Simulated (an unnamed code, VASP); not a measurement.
## One calculation of Cd2I3, two programs

INCAR

```
SYSTEM = Cd2I3
PREC = Accurate
ENCUT = 520
EDIFF = 1E-6
ISMEAR = 0
SIGMA = 0.1
LREAL = .False.
LASPH = .True.
NELM = 60
ALGO = Normal
ISIF = 2
LWAVE = .False.
LCHARG = .False.
GGA = PE
NBANDS = 30
```

The input KPOINTS:

```
regular mesh
0
Gamma
  4 4 4
  0 0 0
```

File POSCAR:

```
Cd2I3
1.0
    5.9100997300      0.0000000000      0.0000000000
    0.0000000000      5.9100997300      0.0000000000
    0.0000000000      0.0000000000      6.1199913900
Cd I
2 3
Direct
    0.0000000000      0.5000000000      0.0000000000
    0.5000000000      0.0000000000      0.0000000000
    0.0000000000      0.0000000000      0.5000000000
    0.5000000000      0.5000000000      0.5000000000
    0.0000000000      0.0000000000      0.0000000000
```

Input for the unnamed code:

```yaml
crystal:
  lattice:
    - [5.91009973, 0.0, 0.0]
    - [0.0, 5.91009973, 0.0]
    - [0.0, 0.0, 6.11999139]
  atoms:
    - { symbol: Cd, position: [0.0, 0.5, 0.0] }
    - { symbol: Cd, position: [0.5, 0.0, 0.0] }
    - { symbol: I, position: [0.0, 0.0, 0.5] }
    - { symbol: I, position: [0.5, 0.5, 0.5] }
    - { symbol: I, position: [0.0, 0.0, 0.0] }
basis:
  ecutwfc: 420
kpoints:
  mp_grid: { grid: [4, 4, 4] }
hamiltonian:
  xc: pbe
scf:
  occupations: { method: gaussian, width: 0.1 }
  lower_state_search: "off"
output:
  forces: true
  stress: true
  eigenvalues: true
```

Alike in both runs: task single point; functional PBE; k mesh 4 × 4 × 4; occupations gaussian, width 0.1 eV; no spin polarisation.

|  | VASP | unnamed code |
| --- | --- | --- |
| version | VASP 6.6.1 | unnamed code |
| potentials or method | VASP PAW PBE potentials, release 64 (Cd, I) | scalar-relativistic, plane waves, PAW |
| plane-wave cutoff (eV) | 520 | 420 |
| valence electrons in the cell | 45 | 91 |

The unnamed code gave:

| Item | Value |
| --- | --- |
| gap on the k mesh at the Fermi level (eV) | none |
| pressure (GPa) | 1.1 |
| traceless stress, the component that is largest in VASP (GPa) | -2.16 |

Which values does VASP return?

gap on the k mesh at the Fermi level (eV): none; pressure (GPa): 1.1; traceless stress, the component that is largest in VASP (GPa): -2.24.

A gap of «none» marks a metal or a gap that the smearing closes. With one functional, cell and mesh, what is left measures potentials, basis and numerics. VASP's potentials hold 45 valence electrons a cell and the unnamed code's 91, so a difference there can come from the potentials and not from the codes.

Neither program's run includes spin-orbit coupling.

How long it took:

|  | unnamed code | VASP |
| --- | --- | --- |
| wall time | 5.6 s | not given |
| run on | 1 thread | 1 core |
| processor | AMD EPYC 9R14 (Zen 4) | Intel Xeon 6975P-C (Granite Rapids) |
| launch command | `dft run input.yaml --threads 1 --pin off --max-ram 2560MiB --backend cpu --events-out ev --progress --plain --runs-dir out` | `mpirun -np 1 vasp_std > vasp.out` |

Each run was timed once on a host shared with other jobs, which can slow it. A run may also have computed things that aren't shown. The unnamed code was a development build. These times show the scale of the cost.
